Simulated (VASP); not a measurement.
## BN: single point with PBE+D3(BJ)

Crystal: BN.

```
B N
1.0
     2.48424    0.00000    0.00000
    -1.24212    2.15142    0.00000
     0.00000    0.00000    5.56681
B N
2 2
Direct
  0.33333 0.66667 0.25000
  0.66667 0.33333 0.75000
  0.33333 0.66667 0.75000
  0.66667 0.33333 0.25000
```

```
Program                : VASP 6.6.1
Task                   : single point
Functional             : PBE
Dispersion             : D3(BJ)
Potentials or basis    : VASP PAW PBE potentials, release 64 (B, N)
Cutoff                 : 600 eV
k mesh                 : 12 × 12 × 4
Occupations            : gaussian, width 0.02 eV
Spin                   : no spin polarisation
Dipole correction      : no
Further INCAR settings : ALGO = Normal; EDIFF = 1e-06; NBANDS = 16
```

```json
{
 "Pressure": "12.2 GPa",
 "Band gap on the k mesh": "4.02 eV (least direct gap 4.34 eV)",
 "Dispersion energy per atom": "-0.176 eV"
}
```

Levels at points of the mesh, in eV from the valence-band top:
| k point | band 4 | band 5 | band 6 | band 7 | band 8 | band 9 | band 10 | band 11 | band 12 | band 13 |
| --- | --- | --- | --- | --- | --- | --- | --- | --- | --- | --- |
| (0.00, 0.00, 0.00) | -2.93 | -1.53 | -1.53 | -1.35 | -1.35 | 6.75 | 11.39 | 11.39 | 11.84 | 11.84 |
| (0.50, 0.00, 0.00) | -9.03 | -4.45 | -4.17 | -2.45 | -0.24 | 4.10 | 6.69 | 9.70 | 9.95 | 13.83 |
| (0.00, 0.00, 0.50) | -5.53 | -1.44 | -1.44 | -1.44 | -1.44 | 10.01 | 10.01 | 11.60 | 11.60 | 11.60 |
| (0.50, 0.00, 0.50) | -9.20 | -4.31 | -4.31 | -1.13 | -1.13 | 4.60 | 4.60 | 10.11 | 10.11 | 14.83 |

It took 30 s on 1 thread of Intel(R) Xeon(R) Processor (Emerald Rapids), on a shared host, peak memory 0.18 GiB.

Caveat: the cell stands under pressure. A k mesh can miss the band edges.
